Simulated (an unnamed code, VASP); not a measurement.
This is a calculation of Li2O for VASP 6.6.1.

INCAR

```
ALGO = Normal ; EDIFF = 1E-6
ENCUT = 750 ; GGA = PE
GGA_COMPAT = F ; ISIF = 2
ISMEAR = 0 ; LASPH = T
LCHARG = F ; LREAL = F
LWAVE = F ; NBANDS = 13
NELM = 120 ; PREC = Accurate
SIGMA = 0.020999999999999998
```

The input KPOINTS:

```
k-points
0
Gamma
  10 10 10
```

The input POSCAR:

```
Li2O
1.0
    0.0000000000      2.3268543819      2.3268543819
    2.3268543819      0.0000000000      2.3268543819
    2.3268543819      2.3268543819      0.0000000000
O Li
1 2
Direct
    0.0000000000      0.0000000000      0.0000000000
    0.2500000000      0.2500000000      0.2500000000
    0.7500000000      0.7500000000      0.7500000000
```

Potentials or basis: VASP PAW PBE potentials, release 64 (O, Li_sv).

Launch:

```bash
$ cat potpaw_PBE.64/O/POTCAR potpaw_PBE.64/Li_sv/POTCAR > POTCAR
$ mpirun -np 1 vasp_std > vasp.out
```

Question: Set up the same calculation for the unnamed code. Potentials there: unnamed-code PAW.

Answer: As run (the cutoff follows the program's own potentials):

Contents of input.yaml:

```yaml
crystal:
  lattice:
    - [0.0, 2.3268543819, 2.3268543819]
    - [2.3268543819, 0.0, 2.3268543819]
    - [2.3268543819, 2.3268543819, 0.0]
  atoms:
    - { symbol: O, position: [0.0, 0.0, 0.0] }
    - { symbol: Li, position: [0.25, 0.25, 0.25] }
    - { symbol: Li, position: [0.75, 0.75, 0.75] }
hamiltonian:
  xc: pbe
  pseudopotentials: { kind: paw }
kpoints:
  mp_grid: { grid: [10, 10, 10] }
scf:
  occupations: { method: gaussian, width: 0.021 }
output:
  forces: true
  stress: true
  eigenvalues: true
```

Potentials or basis: unnamed-code PAW.

Launch:

```sh
$ dft run input.yaml --threads 2 --pin off --max-ram 5632MiB --backend cpu --events-out ev --progress --plain --runs-dir out
```

Both were run:

|  | VASP | unnamed code | unnamed code less VASP |
| --- | --- | --- | --- |
| gap on the k mesh at the Fermi level (eV) | 4.94 | 4.95 | +0.012 |
| least direct gap on the mesh (eV) | 5.11 | 5.11 | -0.001 |
| pressure (GPa) | -1.7 | -1.4 | +0.35 |

Time and hardware:

|  | VASP | unnamed code |
| --- | --- | --- |
| wall time | not given | 0.29 s |
| run on | 1 core | 2 threads |
| processor | Intel Xeon 6975P-C | Intel Xeon 6975P-C (Granite Rapids) |
| launch command | `mpirun -np 1 vasp_std > vasp.out` | `dft run input.yaml --threads 2 --pin off --max-ram 5632MiB --backend cpu --events-out ev --progress --plain --runs-dir out` |

Each time is that of a single run on a host shared with other jobs, which can slow it. A time includes anything else that the run computed. The unnamed code was a development build.
